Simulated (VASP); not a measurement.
Input of a VASP 6.6.1 run:

File POSCAR:

```
GaP
1.0
    0.0238459375      2.7252500000      2.7252500000
    2.7252500000      0.0238459375      2.7252500000
    2.7490959375      2.7490959375      0.0000000000
Ga P
1 1
Direct
    0.0000000000      0.0000000000      0.0000000000
    0.7500000000      0.7500000000      0.7500000000
```

File INCAR.step1:

```
PREC = Accurate
ENCUT = 520
ISMEAR = 0
SIGMA = 0.05
LREAL = False
LASPH = True
NELM = 100
NBANDS = 16
GGA = PE
ALGO = Normal
EDIFF = 1E-4
LWAVE = True
LCHARG = False
```

Contents of INCAR.step2:

```
PREC = Accurate
ENCUT = 520
EDIFF = 1E-7
ISMEAR = 0
SIGMA = 0.05
LREAL = False
LASPH = True
NELM = 100
ALGO = Normal
ISIF = 2
LWAVE = False
LCHARG = True
METAGGA = R2SCAN
LMIXTAU = True
LELF = True
LVHAR = True
NBANDS = 16
ISTART = 1
```

Contents of KPOINTS:

```
regular mesh
0
Gamma
  8 8 8
```

Potentials or basis: VASP PAW PBE potentials, release 64 (Ga_d, P).

Launch:

```bash
$ cat potpaw_PBE.64/Ga_d/POTCAR potpaw_PBE.64/P/POTCAR > POTCAR
$ cp INCAR.step1 INCAR
$ mpirun -np 1 vasp_std > vasp.out
$ cp INCAR.step2 INCAR
$ mpirun -np 1 vasp_std > vasp.out
```

Task: Predict the pressure.

Result: 0.0 GPa.

Task: Estimate the largest force.

Result: 0.128 eV/Å.

Stress tensor (GPa, compression positive):
```
 0.03 -1.67  0.00
-1.67  0.03  0.00
 0.00  0.00  0.01
```

Caveat: the cell differs from its parent crystal (strain +0.0175 x Voigt [0, 0, 0, 0, 0, 1]); the PAW data sets were made with another functional, which shifts forces and pressure a little.

Run time: the r2SCAN single point behind this (2 atoms in its input) took 2.4 min on one MPI rank of Intel Xeon 6975P-C (Granite Rapids). The host was shared with other jobs, which can slow a run.
